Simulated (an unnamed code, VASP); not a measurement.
## Two plane-wave programs on MgS

INCAR

```
ALGO = Normal
EDIFF = 1E-7
EDIFFG = -0.002
ENCUT = 600
GGA = PS
GGA_COMPAT = F
IBRION = 2
ISIF = 3
ISMEAR = 0
LASPH = T
LCHARG = F
LREAL = F
LWAVE = F
NELM = 120
NELMIN = 4
NSW = 100
PREC = Accurate
SIGMA = 0.02
```

File KPOINTS:

```
k-points
0
Gamma
  8 8 8
```

The input POSCAR:

```
MgS
1.0
    0.0000000000      2.8300000000      2.8300000000
    2.8300000000      0.0000000000      2.8300000000
    2.8300000000      2.8300000000      0.0000000000
Mg S
1 1
Direct
    0.0000000000      0.0000000000      0.0000000000
    0.2500000000      0.2500000000      0.2500000000
```

Input for the unnamed code:

```yaml
crystal:
  lattice:
    - [0.0, 2.83, 2.83]
    - [2.83, 0.0, 2.83]
    - [2.83, 2.83, 0.0]
  atoms:
    - { symbol: Mg, position: [0.0, 0.0, 0.0] }
    - { symbol: S, position: [0.25, 0.25, 0.25] }
basis:
  ecutwfc: 420
kpoints:
  mp_grid: { grid: [8, 8, 8] }
hamiltonian:
  xc: pbesol
  pseudopotentials: { kind: paw, paw: { folder: soft_1 } }
scf:
  occupations: { method: gaussian, width: 0.02 }
output:
  forces: true
  stress: true
  eigenvalues: true
relax:
  adjacent_minimum: "off"
  f_tol: 0.002
  max_steps: 80
  cell: { stress_tol: 0.02 }
```

Alike in both runs: task relaxation of cell and atoms; functional PBEsol; k mesh 8 × 8 × 8; occupations gaussian, width 0.02 eV; no spin polarisation.

|  | VASP | unnamed code |
| --- | --- | --- |
| version | VASP 6.6.1 | unnamed code |
| potentials or method | VASP PAW PBE potentials, release 64 (Mg, S) | scalar-relativistic, plane waves, PAW |
| plane-wave cutoff (eV) | 600 | 420 |
| valence electrons in the cell | 8 | 16 |

```tsv
	VASP	unnamed code	unnamed code less VASP
gap on the k mesh at the Fermi level, each at its own relaxed structure (eV)	3.33	3.32	-0.007
relaxed volume (Å³/atom)	22.54	22.56	+0.023
relaxed length of the cell vector where the two differ most in proportion (Å)	3.995	3.996	+0.0014
```

VASP's potentials were made for PBE, not for PBEsol, and the unnamed code warns of the same on its side. VASP's potentials hold 8 valence electrons a cell and the unnamed code's 16, so a difference there can come from the potentials and not from the codes.

Time and hardware:

- unnamed code: 2.6 s of wall time on 4 threads of an AMD EPYC 7R43 (Zen 3), started by `dft run input.yaml --threads 4 --pin off --max-ram 10240MiB --backend cpu --events-out ev --progress --plain --runs-dir out`.

Each run was timed once on a host shared with other jobs, which can slow it. The unnamed code's time covers its whole relaxation, of 4 steps. The unnamed code was a development build.
